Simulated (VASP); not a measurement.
Here is a VASP 6.6.1 calculation.

The input INCAR:

```
SYSTEM = ZrTi5C6
ALGO = Normal
EDIFF = 1E-6
ENCUT = 520
GGA = PE
ISIF = 2
ISMEAR = 0
LASPH = .True.
LCHARG = .True.
LELF = .True.
LREAL = .False.
LVHAR = .True.
LWAVE = .False.
NBANDS = 60
NELM = 80
PREC = Accurate
SIGMA = 0.1
```

File KPOINTS:

```
k-points
0
Gamma
  12 12 4
  0 0 0
```

POSCAR

```
ZrTi5C6
1.0
    3.1239201000      0.0000000000      0.0000000000
    0.0000000000      3.1239201000      0.0000000000
    0.0000000000      0.0000000000     13.1798732000
Zr Ti C
1 5 6
Direct
    0.0000000000      0.0000000000      0.0000000000
    0.0000000000      0.0000000000      0.6626400000
    0.5000000000      0.5000000000      0.8251530000
    0.5000000000      0.5000000000      0.1748470000
    0.0000000000      0.0000000000      0.3373600000
    0.5000000000      0.5000000000      0.5000000000
    0.0000000000      0.0000000000      0.8245730000
    0.5000000000      0.5000000000      0.0000000000
    0.0000000000      0.0000000000      0.1754270000
    0.5000000000      0.5000000000      0.3366850000
    0.0000000000      0.0000000000      0.5000000000
    0.5000000000      0.5000000000      0.6633150000
```

Potentials or basis: VASP PAW PBE potentials, release 64 (Zr_sv, Ti_sv, C).

Run with:

```sh
$ cat potpaw_PBE.64/Zr_sv/POTCAR potpaw_PBE.64/Ti_sv/POTCAR potpaw_PBE.64/C/POTCAR > POTCAR
$ mpirun -np 1 vasp_std > vasp.out
```

**Question.** Estimate the band gap on the k mesh.

**Answer.** Zero (bands 48 and 49 overlap by 0.61 eV).

**Question.** Estimate the pressure.

**Answer.** 0.2 GPa.

Forces in eV/Å, atoms in the order of the input:
```
Zr   0.000  0.000  0.000
Ti   0.000  0.000  0.000
Ti   0.000  0.000  0.005
Ti   0.000  0.000 -0.005
Ti   0.000  0.000  0.000
Ti   0.000  0.000  0.000
C    0.000  0.000  0.003
C    0.000  0.000  0.000
C    0.000  0.000 -0.003
C    0.000  0.000  0.004
C    0.000  0.000  0.000
C    0.000  0.000 -0.004
```

The PBE single point behind this (12 atoms in its input) needed 15 min on one MPI rank of Intel Xeon 8481C. The host was shared with other jobs.
